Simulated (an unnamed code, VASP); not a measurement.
## AlFe3 in VASP and in the unnamed code

POSCAR

```
AlFe3
1.0
    0.0000000000      2.9281519072      2.9281519072
    2.9281519072      0.0000000000      2.9281519072
    2.9281519072      2.9281519072      0.0000000000
Al Fe
1 3
Direct
    0.0000000000      0.0000000000      0.0000000000
    0.5000000000      0.5000000000      0.5000000000
    0.2500000000      0.2500000000      0.2500000000
    0.7500000000      0.7500000000      0.7500000000
```

File INCAR.step1:

```
SYSTEM = AlFe3
PREC = Accurate ; ENCUT = 520
ISMEAR = 0 ; SIGMA = 0.05
LREAL = .False. ; LASPH = .True.
NELM = 150 ; ISPIN = 2
MAGMOM = 0 2.92 2.94 2.94 ; LMAXMIX = 4
NBANDS = 26 ; GGA = PE
ALGO = Normal ; EDIFF = 1E-4
LWAVE = .True. ; LCHARG = .False.
```

INCAR.step2

```
SYSTEM = AlFe3
PREC = Accurate ; ENCUT = 520
EDIFF = 1E-6 ; ISMEAR = 0
SIGMA = 0.05 ; LREAL = .False.
LASPH = .True. ; NELM = 150
ALGO = Normal ; ISIF = 2
LWAVE = .False. ; LCHARG = .False.
ISPIN = 2 ; MAGMOM = 0 2.92 2.94 2.94
LORBIT = 11 ; LMAXMIX = 4
METAGGA = R2SCAN ; LMIXTAU = .True.
NBANDS = 26 ; ISTART = 1
```

The input KPOINTS:

```
regular mesh
0
Gamma
  12 12 12
  0 0 0
```

Input for the unnamed code:

```yaml
crystal:
  lattice:
    - [0.0, 2.9281519072, 2.9281519072]
    - [2.9281519072, 0.0, 2.9281519072]
    - [2.9281519072, 2.9281519072, 0.0]
  atoms:
    - { symbol: Al, position: [0.0, 0.0, 0.0] }
    - { symbol: Fe, position: [0.5, 0.5, 0.5], spin: 2.92 }
    - { symbol: Fe, position: [0.25, 0.25, 0.25], spin: 2.94 }
    - { symbol: Fe, position: [0.75, 0.75, 0.75], spin: 2.94 }
basis:
  ecutwfc: 500
  ecutrho_ratio: 4
kpoints:
  mp_grid: { grid: [12, 12, 12] }
hamiltonian:
  xc: r2scan
scf:
  occupations: { method: gaussian, width: 0.05 }
output:
  forces: true
  stress: true
  eigenvalues: true
  populations: true
magnetization:
  spin_polarized: true
```

Alike in both runs: task single point; functional r2SCAN; k mesh 12 × 12 × 12; occupations gaussian, width 0.05 eV; collinear spin.

|  | VASP | unnamed code |
| --- | --- | --- |
| version | VASP 6.6.1 | unnamed code |
| potentials or method | VASP PAW PBE potentials, release 64 (Al, Fe), cutoff 520 eV | scalar-relativistic, plane waves, PAW |
| valence electrons in the cell | 27 | 51 |

VASP gave:

| Quantity | Value |
| --- | --- |
| gap on the k mesh at the Fermi level (eV) | none |
| pressure (GPa) | -5.2 |
| net moment per atom (μB) | 1.92 |
| size of the moment on the site where the two differ most (μB) | 2.65 |

What did the unnamed code give for the same quantities?

gap on the k mesh at the Fermi level (eV): none; pressure (GPa): -4.7; net moment per atom (μB): 1.93; size of the moment on the site where the two differ most (μB): 2.71.

VASP's potentials were made for PBE, not for r2SCAN. Site moments also hang on the region over which each program counts them. A gap of «none» marks a metal or a gap that the smearing closes. VASP's potentials hold 27 valence electrons a cell and the unnamed code's 51, so a difference there can come from the potentials and not from the codes. The unnamed code's warnings: stability check not made.

Time and hardware:

- unnamed code: 41 s of wall time on 4 threads of an Intel Xeon at 2.5 GHz (Skylake/Cascade Lake), started by `dft run input.yaml --threads 4 --pin off --max-ram 10240MiB --backend cpu --events-out ev --progress --plain --runs-dir out`.

Each time is that of a single run on a host shared with other jobs, which can slow it. A time includes anything else that the run computed. The unnamed code was a development build.
